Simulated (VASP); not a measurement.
The system is AgI.

```xyz
2
Lattice="0.0000 3.1704 3.1704 3.1704 0.0000 3.1704 3.1704 3.1704 0.0000" Properties=species:S:1:pos:R:3 pbc="T T T"
I     4.7556    4.7556    4.7556
Ag    0.0000    0.0000    0.0000
```

This cell differs from its parent crystal: volume scaled by 0.94.

Base run:

| Property | Result |
| --- | --- |
| Program | VASP 6.6.1 |
| Functional | PBE |
| Potentials or basis | VASP PAW PBE potentials, release 64 (I, Ag) |
| Cutoff | 500 eV |
| k mesh | 7 × 7 × 7 |
| Occupations | fermi-dirac, width 0.05 eV |
| Spin | no spin polarisation |

Its results: band gap on the k mesh 1.34 eV, direct; pressure 4.9 GPa.

Question: The run is repeated on the same cell with these changes: functional from PBE to PBEsol. What comes out?

Answer: Band gap on the k mesh 1.20 eV, direct; pressure 2.0 GPa.

PBEsol binds more tightly than PBE, so the same cell stands under less pressure.

Caveats: spin-orbit coupling is left out, which moves the levels of the heavy elements; the PAW data sets were made with another functional, which shifts forces and pressure a little (some runs).

Wall time of the runs with 2 atoms in the input: PBE single point, 29 s on one MPI rank of Intel Xeon 8259CL; PBEsol single point, 41 s on one MPI rank of AMD EPYC 7R13. Launch command: `mpirun -np 1 vasp_std > vasp.out`. This isn't a like-for-like benchmark. The hosts were shared with other jobs.
